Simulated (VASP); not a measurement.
# NbRu (C2/m) in VASP: a series of runs

Runs on NbRu. Level: LDA. Tasks: single point.

Program: VASP 6.6.1. These are calculated values, not measurements. Logs are shortened: lines on timing, memory, paths and dates and some standing lists are left out, and cuts for length are marked.

### 1 The cell of the first run

Symmetry: C2/m, No. 12, monoclinic system. Conventional cell: a = 4.658 Å, b = 3.274 Å, c = 4.237 Å, α = 90.00°, β = 90.20°, γ = 90.00°. Within 3.5 Å of Nb (site symmetry 2/m) lie 8 Ru at 2.68 to 3.15 Å and 6 Nb at 2.85 to 3.27 Å. Ru (site symmetry 2/m) has 8 Nb at 2.68 to 3.15 Å and 6 Ru at 2.85 to 3.27 Å within 3.5 Å.

### 2 Single point, LDA

Contents of INCAR:

```
ALGO = Normal
EDIFF = 1E-6
ENCUT = 500
GGA_COMPAT = False
ISIF = 2
ISMEAR = 1
LASPH = True
LCHARG = False
LREAL = False
LWAVE = False
NBANDS = 20
NELM = 120
PREC = Accurate
SIGMA = 0.05
```

Contents of KPOINTS:

```
k-points
0
Gamma
  9 9 6
```

Contents of POSCAR:

```
NbRu
1.0
    2.3289330000     -1.6371250000      0.0000000000
    2.3289330000      1.6371250000      0.0000000000
   -0.0144870000      0.0000000000      4.2370870000
Nb Ru
1 1
Direct
    0.0000000000      0.0000000000      0.0000000000
    0.5000000000      0.5000000000      0.5000000000
```

Potentials or basis: VASP PAW LDA potentials, release 64 (Nb_sv, Ru_pv).

Command:

```bash
> cat potpaw_LDA.64/Nb_sv/POTCAR potpaw_LDA.64/Ru_pv/POTCAR > POTCAR
> mpirun -np 1 vasp_std > vasp.out
```

OUTCAR:

```text
EDIFF = 1E-6
   ENCUT = 500
   ISIF = 2
   ISMEAR = 1
   LASPH = True
   LREAL = False
   NELM = 120
   PREC = Accurate

 ion  position               nearest neighbor table
   1  0.000  0.000  0.000-   2 2.68   2 2.68   2 2.68   2 2.68   2 3.14   2 3.14   2 3.15   2 3.15

   2  0.500  0.500  0.500-   1 2.68   1 2.68   1 2.68   1 2.68   1 3.14   1 3.14   1 3.15   1 3.15

  LATTYP: Found a base centered monoclinic cell.
 ALAT       =     4.6578660000
 B/A-ratio  =     0.7029506645
 C/A-ratio  =     0.9096680253
 COS(beta)  =    -0.0034190743

  Lattice vectors:

 A1 = (   2.3289330000,  -1.6371250000,   0.0000000000)
 A2 = (   2.3289330000,   1.6371250000,   0.0000000000)
 A3 = (  -0.0144870000,   0.0000000000,   4.2370870000)

Analysis of symmetry for initial positions (statically):
=====================================================================
 Subroutine PRICEL returns:
 Original cell was already a primitive cell.

 Routine SETGRP: Setting up the symmetry group for a
 base centered monoclinic supercell.

 Subroutine GETGRP returns: Found  4 space group operations
 (whereof  4 operations were pure point group operations)
 out of a pool of  4 trial point group operations.

The static configuration has the point symmetry C_2h.

Analysis of symmetry for dynamics (positions and initial velocities):
=====================================================================
 Subroutine PRICEL returns:
 Original cell was already a primitive cell.

 Routine SETGRP: Setting up the symmetry group for a
 base centered monoclinic supercell.

 Subroutine GETGRP returns: Found  4 space group operations
 (whereof  4 operations were pure point group operations)
 out of a pool of  4 trial point group operations.

The dynamic configuration has the point symmetry C_2h.

 Subroutine INISYM returns: Found  4 space group operations
 (whereof  4 operations are pure point group operations),
 and found     1 'primitive' translations

----------------------------------------------------------------------------------------

                                     Primitive cell

  volume of cell :      32.3099

  direct lattice vectors                    reciprocal lattice vectors
     2.328933000 -1.637125000  0.000000000     0.214690590 -0.305413453  0.000734047
     2.328933000  1.637125000  0.000000000     0.214690590  0.305413453  0.000734047
    -0.014487000  0.000000000  4.237087000     0.000000000  0.000000000  0.236011203

  length of vectors
     2.846771361  2.846771361  4.237111766     0.373322871  0.373322871  0.236011203

  position of ions in fractional coordinates (direct lattice)
     0.000000000  0.000000000  0.000000000
     0.500000000  0.500000000  0.500000000

  ion indices of the primitive-cell ions
   primitive index   ion index
                 1           1
                 2           2

----------------------------------------------------------------------------------------

 KPOINTS: k-points

Automatic generation of k-mesh.
 Grid dimensions read from file:
 generate k-points for:    9    9    6

 Generating k-lattice:

  Cartesian coordinates                     Fractional coordinates (reciprocal lattice)
     0.023854510 -0.033934828  0.000081561     0.111111111  0.000000000  0.000000000
     0.023854510  0.033934828  0.000081561     0.000000000  0.111111111  0.000000000
     0.000000000  0.000000000  0.039335200     0.000000000  0.000000000  0.166666667

  Length of vectors
     0.041480319  0.041480319  0.039335200

  Shift w.r.t. Gamma in fractional coordinates (k-lattice)
     0.000000000  0.000000000  0.000000000

 Subroutine IBZKPT returns following result:
 ===========================================

 Found    140 irreducible k-points:

 Following reciprocal coordinates:
            Coordinates               Weight
  0.000000  0.000000  0.000000      1.000000
  0.111111  0.000000 -0.000000      4.000000
  0.222222 -0.000000  0.000000      4.000000
  0.333333  0.000000 -0.000000      4.000000
  0.444444 -0.000000  0.000000      4.000000
  0.111111  0.111111 -0.000000      2.000000
[... 16 lines left out ...]
 -0.333333  0.333333  0.000000      2.000000
  0.444444  0.444444  0.000000      2.000000
 [... further k-points ...]
   k-points           NKPTS =    140   k-points in BZ     NKDIM =    140   number of bands    NBANDS=     20
   number of dos      NEDOS =    301   number of ions     NIONS =      2
   total plane-waves  NPLWV =  18432
   dimension x,y,z NGX =    24 NGY =   24 NGZ =   32
   dimension x,y,z NGXF=    48 NGYF=   48 NGZF=   64
   ions per type =               1   1
   NGX,Y,Z   is equivalent  to a cutoff of  14.02, 14.02, 12.56 a.u.
   NGXF,Y,Z  is equivalent  to a cutoff of  28.03, 28.03, 25.11 a.u.
 SYSTEM =  unknown system
   PREC   = accura    normal or accurate (medium, high low for compatibility)
   ISTART =      0    job   : 0-new  1-cont  2-samecut
   ICHARG =      2    charge: 1-file 2-atom 10-const
   ISPIN  =      1    spin polarized calculation?
   LNONCOLLINEAR =      F non collinear calculations
   LSORBIT =      F    spin-orbit coupling
   LASPH  =      T    aspherical Exc in radial PAW
   ENCUT  =  500.0 eV  36.75 Ry    6.06 a.u.   5.19  5.19  7.73*2*pi/ulx,y,z
   NELM   =    120;   NELMIN=  2; NELMDL= -5     # of ELM steps
   EDIFF  = 0.1E-05   stopping-criterion for ELM
   LREAL  =      F    real-space projection
   EDIFFG = 0.1E-04   stopping-criterion for IOM
   NSW    =      0    number of steps for IOM
   IBRION =     -1    ionic relax: 0-MD 1-quasi-New 2-CG
   NFREE  =      0    steps in history (QN), initial steepest desc. (CG)
   ISIF   =      2    stress and relaxation
   ISYM   =      2    0-nonsym 1-usesym 2-fastsym
   POTIM  = 0.5000    time-step for ionic-motion
   TEBEG  =    0.0;   TEEND  =   0.0 temperature during run
   PSTRESS=    0.0 pullay stress
   NELECT =      27.0000    total number of electrons
   NUPDOWN=      -1.0000    fix difference up-down
   EMIN   =  10.00;   EMAX   =-10.00  energy-range for DOS
   EFERMI =   0.00;   METHOD = LEGACY
   ISMEAR =     1;   SIGMA  =   0.05  broadening in eV -4-tet -1-fermi 0-gaus
   EFERMI_NEDOS =   21; number of points for ismear=-14 and -15
   IALGO  =     38    algorithm
   IMIX   =      4    mixing-type and parameters
     AMIX     =   0.40;   BMIX     =  1.00
     AMIX_MAG =   1.60;   BMIX_MAG =  1.00
  volume/ion in A,a.u.               =      16.15       109.02
  Fermi-wavevector in a.u.,A,eV,Ry     =   1.541999  2.913955 32.351390  2.377760
  Thomas-Fermi vector in A             =   2.647865
   LORBIT       =      0    0 simple, 1 ext, 2 COOP (PROOUT), +10 PAW based schemes
   GGA     = CA    functional components
   LHFCALC =     F    Hartree Fock is set to
   AEXX    =    0.0000 exact exchange contribution
   IVDW    =     0    specifies the selected vdW correction
   LEPSILON=     F    determine dielectric tensor
   LRPA    =     F    only Hartree local field effects (RPA)
 non-spin polarized calculation
 Methfessel and Paxton  Order N= 1 SIGMA  =   0.05
  energy-cutoff  :      500.00
  volume of cell :       32.31
 maximum number of plane-waves:       834
 NGX is ok and might be reduce to    24
   NGX = 11   NGY = 11   NGZ = 15

 number of electron      26.9999996 magnetization

 Free energy of the ion-electron system (eV)
  ---------------------------------------------------
  ext. energy  EPLUGINS =         0.00000000
  ---------------------------------------------------
  free energy    TOTEN  =       -21.97153575 eV

  energy without entropy =      -21.97087784  energy(sigma->0) =      -21.97131645

 E-fermi :  11.6009     XC(G=0): -13.3129

 val. band max:       11.5949347662   @ k =   0.4444   0.1111   0.1667
 cond. band min:      11.6019341646   @ k =  -0.3333   0.2222   0.1667
 fundamental gap:      0.0069993983
 Fermi energy:        11.6009186858

 k-point     1 :       0.0000    0.0000    0.0000
  band No.  band energies     occupation
      1     -43.1203      2.00000
      2     -30.9495      2.00000
      3     -30.7654      2.00000
      4     -30.5670      2.00000
      5     -19.3912      2.00000
      6     -18.8310      2.00000
[... 12 lines left out ...]
     19      16.6466      0.00000
     20      22.9464      0.00000

 k-point     2 :       0.1111    0.0000   -0.0000
  band No.  band energies     occupation
      1     -43.1053      2.00000
      2     -30.9429      2.00000
      3     -30.7848      2.00000
      4     -30.5881      2.00000
      5     -19.3833      2.00000
      6     -18.9166      2.00000
[... 12 lines left out ...]
     19      17.6764      0.00000
     20      22.5717      0.00000

 k-point     3 :       0.2222   -0.0000    0.0000
  band No.  band energies     occupation
      1     -43.0668      2.00000
      2     -30.9262      2.00000
      3     -30.8494      2.00000
      4     -30.6253      2.00000
      5     -19.3633      2.00000
      6     -19.2086      2.00000
[... 12 lines left out ...]
     19      19.7874      0.00000
     20      22.1437      0.00000

 k-point     4 :       0.3333    0.0000   -0.0000
  band No.  band energies     occupation
      1     -43.0227      2.00000
      2     -30.9409      2.00000
      3     -30.9071      2.00000
      4     -30.6481      2.00000
      5     -19.5535      2.00000
      6     -19.3404      2.00000
[... 12 lines left out ...]
     19      20.4485      0.00000
     20      22.1340      0.00000

 k-point     5 :       0.4444   -0.0000    0.0000
  band No.  band energies     occupation
      1     -42.9936      2.00000
      2     -31.0055      2.00000
      3     -30.8947      2.00000
      4     -30.6572      2.00000
      5     -19.7740      2.00000
      6     -19.3253      2.00000
[... 12 lines left out ...]
     19      18.9258      0.00000
     20      22.0833      0.00000

 k-point     6 :       0.1111    0.1111   -0.0000
  band No.  band energies     occupation
      1     -43.0947      2.00000
      2     -30.9407      2.00000
      3     -30.7850      2.00000
      4     -30.6146      2.00000
      5     -19.3686      2.00000
      6     -18.8895      2.00000
[... 12 lines left out ...]
     19      16.7538      0.00000
     20      23.4450      0.00000

 k-point     7 :       0.2222    0.1111    0.0000
  band No.  band energies     occupation
      1     -43.0598      2.00000
      2     -30.9274      2.00000
      3     -30.8320      2.00000
      4     -30.6590      2.00000
      5     -19.3431      2.00000
      6     -19.1428      2.00000
[... 12 lines left out ...]
     19      18.9827      0.00000
     20      22.2678      0.00000
[... 277 lines left out ...]
 k-point    20 :       0.3333    0.3333   -0.0000
  band No.  band energies     occupation
      1     -42.9537      2.00000
      2     -30.8935      2.00000
      3     -30.8899      2.00000
      4     -30.8688      2.00000
      5     -19.5593      2.00000
      6     -19.2412      2.00000
[... 12 lines left out ...]
     19      20.5617      0.00000
     20      21.8125      0.00000

 k-point    21 :       0.4444    0.3333    0.0000
  band No.  band energies     occupation
      1     -42.9263      2.00000
      2     -30.9486      2.00000
      3     -30.8831      2.00000
      4     -30.8783      2.00000
      5     -19.7086      2.00000
      6     -19.2542      2.00000
[... 12 lines left out ...]
     19      20.3496      0.00000
     20      21.5042      0.00000

 k-point    22 :      -0.4444    0.3333   -0.0000
  band No.  band energies     occupation
      1     -42.9203      2.00000
      2     -30.9593      2.00000
      3     -30.8850      2.00000
      4     -30.8774      2.00000
      5     -19.7090      2.00000
      6     -19.3363      2.00000
[... 12 lines left out ...]
     19      18.0279      0.00000
     20      21.4957      0.00000

 k-point    23 :      -0.3333    0.3333    0.0000
  band No.  band energies     occupation
      1     -42.9385      2.00000
      2     -30.9385      2.00000
      3     -30.8793      2.00000
      4     -30.8640      2.00000
      5     -19.5426      2.00000
      6     -19.4202      2.00000
[... 12 lines left out ...]
     19      19.3313      0.00000
     20      20.5318      0.00000

 k-point    24 :       0.4444    0.4444    0.0000
  band No.  band energies     occupation
      1     -42.9037      2.00000
      2     -30.9557      2.00000
      3     -30.9259      2.00000
      4     -30.8771      2.00000
      5     -19.8076      2.00000
      6     -19.2976      2.00000
[... 12 lines left out ...]
     19      20.1798      0.00000
     20      20.6508      0.00000

 [... further k-points ...]

------------------------ aborting loop because EDIFF is reached ----------------------------------------

  FORCE on cell =-STRESS in cart. coord.  units (eV):
  Direction    XX          YY          ZZ          XY          YZ          ZX
  --------------------------------------------------------------------------------------
  -------------------------------------------------------------------------------------
  Total       -2.9828738     -2.9387764     -2.9403521      0.0000000      0.0000000      0.0439842
  in kB     -147.9139892   -145.7272970   -145.8054363      0.0000000      0.0000000      2.1810793
  external PRESSURE =    -146.4822408 kB  Pullay stress =       0.0000000 kB

 VOLUME and BASIS-vectors are now :
 -----------------------------------------------------------------------------
  energy-cutoff  :      500.00
  volume of cell :       32.31
      direct lattice vectors                 reciprocal lattice vectors
     2.328933000 -1.637125000  0.000000000     0.214690590 -0.305413453  0.000734047
     2.328933000  1.637125000  0.000000000     0.214690590  0.305413453  0.000734047
    -0.014487000  0.000000000  4.237087000     0.000000000  0.000000000  0.236011203

 POSITION                                       TOTAL-FORCE (eV/Angst)
 -----------------------------------------------------------------------------------
      0.00000      0.00000      0.00000        -0.000000      0.000000      0.000000
      2.32169      0.00000      2.11854         0.000000     -0.000000      0.000000
 -----------------------------------------------------------------------------------
    total drift:                                0.000000      0.000000     -0.000000

  FREE ENERGIE OF THE ION-ELECTRON SYSTEM (eV)
  ---------------------------------------------------
  free  energy   TOTEN  =       -21.9715357502 eV

  energy  without entropy=      -21.9708778379  energy(sigma->0) =      -21.97131645
```

Wall time 75 s (1 thread of Intel Xeon (Emerald Rapids), shared host); peak memory 0.2 GiB.

Results:

```yaml
Free_energy: -21.9715 eV
Pressure: -14.6 GPa
Band_gap_on_the_k_mesh: zero (an odd number of electrons rules out a gap without spin polarisation)
```

Caveat: the cell stands under tension.

### 3 Single point, LDA

Contents of INCAR:

```
PREC = Accurate
ENCUT = 500
EDIFF = 1E-6
ISMEAR = 1
SIGMA = 0.05
LREAL = F
LASPH = T
NELM = 120
ALGO = Normal
ISIF = 2
LWAVE = F
LCHARG = T
GGA = CA
LELF = T
LVHAR = T
NBANDS = 20
GGA_COMPAT = F
```

Contents of KPOINTS:

```
Automatic mesh
0
Gamma
  9 9 6
```

POSCAR is that of step 2.

Potentials or basis: VASP PAW LDA potentials, release 64 (Nb_sv, Ru_pv).

Command:

```bash
> cat potpaw_LDA.64/Nb_sv/POTCAR potpaw_LDA.64/Ru_pv/POTCAR > POTCAR
> mpirun -np 1 vasp_std > vasp.out
```

OUTCAR:

```text
PREC = Accurate
   ENCUT = 500
   EDIFF = 1E-6
   ISMEAR = 1
   LREAL = F
   LASPH = T
   NELM = 120
   ISIF = 2
   GGA = CA

 ion  position               nearest neighbor table
   1  0.000  0.000  0.000-   2 2.68   2 2.68   2 2.68   2 2.68   2 3.14   2 3.14   2 3.15   2 3.15

   2  0.500  0.500  0.500-   1 2.68   1 2.68   1 2.68   1 2.68   1 3.14   1 3.14   1 3.15   1 3.15

  LATTYP: Found a base centered monoclinic cell.
 ALAT       =     4.6578660000
 B/A-ratio  =     0.7029506645
 C/A-ratio  =     0.9096680253
 COS(beta)  =    -0.0034190743

  Lattice vectors:

 A1 = (   2.3289330000,  -1.6371250000,   0.0000000000)
 A2 = (   2.3289330000,   1.6371250000,   0.0000000000)
 A3 = (  -0.0144870000,   0.0000000000,   4.2370870000)

Analysis of symmetry for initial positions (statically):
=====================================================================
 Subroutine PRICEL returns:
 Original cell was already a primitive cell.

 Routine SETGRP: Setting up the symmetry group for a
 base centered monoclinic supercell.

[... 163 lines left out ...]
  free energy    TOTEN  =       -21.97153575 eV

  energy without entropy =      -21.97087784  energy(sigma->0) =      -21.97131645

 E-fermi :  11.6009     XC(G=0): -13.3129

 val. band max:       11.5949347662   @ k =   0.4444   0.1111   0.1667
 cond. band min:      11.6019341646   @ k =  -0.3333   0.2222   0.1667
 fundamental gap:      0.0069993983
 Fermi energy:        11.6009186858

 k-point     1 :       0.0000    0.0000    0.0000
  band No.  band energies     occupation
      1     -43.1203      2.00000
      2     -30.9495      2.00000
      3     -30.7654      2.00000
      4     -30.5670      2.00000
      5     -19.3912      2.00000
      6     -18.8310      2.00000
[... 541 lines left out ...]
     19      20.1798      0.00000
     20      20.6508      0.00000

 [... further k-points ...]

------------------------ aborting loop because EDIFF is reached ----------------------------------------

  FORCE on cell =-STRESS in cart. coord.  units (eV):
  Direction    XX          YY          ZZ          XY          YZ          ZX
  --------------------------------------------------------------------------------------
  -------------------------------------------------------------------------------------
  Total       -2.9828738     -2.9387764     -2.9403521      0.0000000      0.0000000      0.0439842
  in kB     -147.9139892   -145.7272970   -145.8054363      0.0000000      0.0000000      2.1810793
  external PRESSURE =    -146.4822408 kB  Pullay stress =       0.0000000 kB

 VOLUME and BASIS-vectors are now :
 -----------------------------------------------------------------------------
  energy-cutoff  :      500.00
  volume of cell :       32.31
      direct lattice vectors                 reciprocal lattice vectors
     2.328933000 -1.637125000  0.000000000     0.214690590 -0.305413453  0.000734047
     2.328933000  1.637125000  0.000000000     0.214690590  0.305413453  0.000734047
    -0.014487000  0.000000000  4.237087000     0.000000000  0.000000000  0.236011203

 POSITION                                       TOTAL-FORCE (eV/Angst)
 -----------------------------------------------------------------------------------
      0.00000      0.00000      0.00000        -0.000000      0.000000      0.000000
      2.32169      0.00000      2.11854         0.000000     -0.000000      0.000000
 -----------------------------------------------------------------------------------
    total drift:                                0.000000      0.000000     -0.000000

  FREE ENERGIE OF THE ION-ELECTRON SYSTEM (eV)
  ---------------------------------------------------
  free  energy   TOTEN  =       -21.9715357502 eV

  energy  without entropy=      -21.9708778379  energy(sigma->0) =      -21.97131645
```

OSZICAR:

```text
N       E                     dE             d eps       ncg     rms          rms(c)
DAV:   1     0.296430528336E+03    0.29643E+03   -0.15340E+04  5600   0.138E+03
DAV:   2    -0.115042969775E+02   -0.30793E+03   -0.30042E+03  6568   0.517E+02
DAV:   3    -0.226874456506E+02   -0.11183E+02   -0.10789E+02  8736   0.922E+01
DAV:   4    -0.231706533518E+02   -0.48321E+00   -0.47953E+00  7868   0.144E+01
DAV:   5    -0.231898989771E+02   -0.19246E-01   -0.19232E-01  8716   0.279E+00    0.125E+01
DAV:   6    -0.222659718309E+02    0.92393E+00   -0.44655E+00  6664   0.160E+01    0.415E+00
DAV:   7    -0.223198418920E+02   -0.53870E-01   -0.56512E+00  8876   0.123E+01    0.535E+00
DAV:   8    -0.219730279654E+02    0.34681E+00   -0.16982E+00  6796   0.689E+00    0.103E+00
DAV:   9    -0.219720379995E+02    0.98997E-03   -0.47155E-02  7364   0.173E+00    0.183E-01
DAV:  10    -0.219715355655E+02    0.50243E-03   -0.36038E-03  7816   0.404E-01    0.603E-02
DAV:  11    -0.219715393481E+02   -0.37826E-05   -0.18509E-04  8776   0.107E-01    0.242E-02
DAV:  12    -0.219715362915E+02    0.30566E-05   -0.20750E-05  8540   0.321E-02    0.782E-03
DAV:  13    -0.219715357502E+02    0.54124E-06   -0.20242E-06  4852   0.134E-02
   1 F= -.21971536E+02 E0= -.21971316E+02  d E =-.657912E-03
```

Wall time 74 s (1 thread of Intel Xeon (Emerald Rapids), shared host); peak memory 0.2 GiB.

What came out:

```yaml
Free_energy: -21.9715 eV
Pressure: -14.6 GPa
Band_gap_on_the_k_mesh: zero (an odd number of electrons rules out a gap without spin polarisation)
```

Stress tensor (GPa, compression positive):
```
-14.79   0.00   0.22
  0.00 -14.57   0.00
  0.22   0.00 -14.58
```

Caveat: the cell stands under tension.
